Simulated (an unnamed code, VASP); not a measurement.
**One calculation of Ba2Be, two programs**

The input POSCAR:

```
Ba2Be
1.0
   -2.3698172867      2.3698172867      3.8867440333
    2.3698172867     -2.3698172867      3.8867440333
    2.3698172867      2.3698172867     -3.8867440333
Ba Be
2 1
Direct
    0.5930000000      0.5930000000      0.0000000000
    0.4070000000      0.4070000000      0.0000000000
    0.0000000000      0.0000000000      0.0000000000
```

Contents of INCAR.step1:

```
  PREC = Accurate
  ENCUT = 600
  ISMEAR = 0
  SIGMA = 0.1
  LREAL = False
  LASPH = True
  NELM = 100
  GGA = PE
  ALGO = Normal
  EDIFF = 1E-4
  LWAVE = True
  LCHARG = False
```

INCAR.step2

```
  PREC = Accurate
  ENCUT = 600
  EDIFF = 1E-7
  ISMEAR = 0
  SIGMA = 0.1
  LREAL = False
  LASPH = True
  NELM = 100
  ALGO = Normal
  ISIF = 3
  LWAVE = False
  LCHARG = False
  METAGGA = R2SCAN
  LMIXTAU = True
  IBRION = 2
  NSW = 90
  EDIFFG = -0.04
  ISTART = 1
```

The input KPOINTS:

```
Automatic mesh
0
Gamma
  6 6 6
```

Input for the unnamed code:

```yaml
crystal:
  lattice:
    - [-2.3698172867, 2.3698172867, 3.8867440333]
    - [2.3698172867, -2.3698172867, 3.8867440333]
    - [2.3698172867, 2.3698172867, -3.8867440333]
  atoms:
    - { symbol: Ba, position: [0.593, 0.593, 0.0] }
    - { symbol: Ba, position: [0.407, 0.407, 0.0] }
    - { symbol: Be, position: [0.0, 0.0, 0.0] }
basis:
  ecutwfc: 500
kpoints:
  mp_grid: { grid: [6, 6, 6] }
hamiltonian:
  xc: r2scan
scf:
  occupations: { method: gaussian, width: 0.1 }
  lower_state_search: "off"
output:
  forces: true
  stress: true
  eigenvalues: true
relax:
  adjacent_minimum: "off"
  f_tol: 0.04
  max_steps: 70
  cell: { stress_tol: 0.4 }
```

Alike in both runs: task relaxation of cell and atoms; functional r2SCAN; k mesh 6 × 6 × 6; occupations gaussian, width 0.1 eV; no spin polarisation.

```csv
,VASP,unnamed code
version,VASP 6.6.1,unnamed code
potentials or method,"VASP PAW PBE potentials, release 64 (Ba_sv, Be), cutoff 600 eV","scalar-relativistic, plane waves, PAW"
valence electrons in the cell,22,22
```

|  | VASP | unnamed code | unnamed code less VASP |
| --- | --- | --- | --- |
| gap on the k mesh at the Fermi level, each at its own relaxed structure (eV) | none | none | - |
| relaxed volume (Å³/atom) | 49.76 | 41.65 | -8.106 |
| relaxed cell length with the largest relative difference (Å) | 9.611 | 8.190 | -1.4216 |

VASP's potentials were made for PBE, not for r2SCAN. A gap of «none» marks a metal or a gap that the smearing closes. One of these differences is far larger than is usual between the two programs; its cause wasn't traced.

Spin-orbit coupling is off throughout. Noted on VASP's run: the volume moved by over 15 %.

How long it took:

- unnamed code: 165 s of wall time on 1 thread of an Intel Xeon 6975P-C (Granite Rapids), started by `dft run input.yaml --threads 1 --pin off --max-ram 2560MiB --backend cpu --events-out ev --progress --plain --runs-dir out`.

Each run was timed once on a host shared with other jobs, which can slow it. The unnamed code's time covers its whole relaxation, of 25 steps. The unnamed code was a development build.
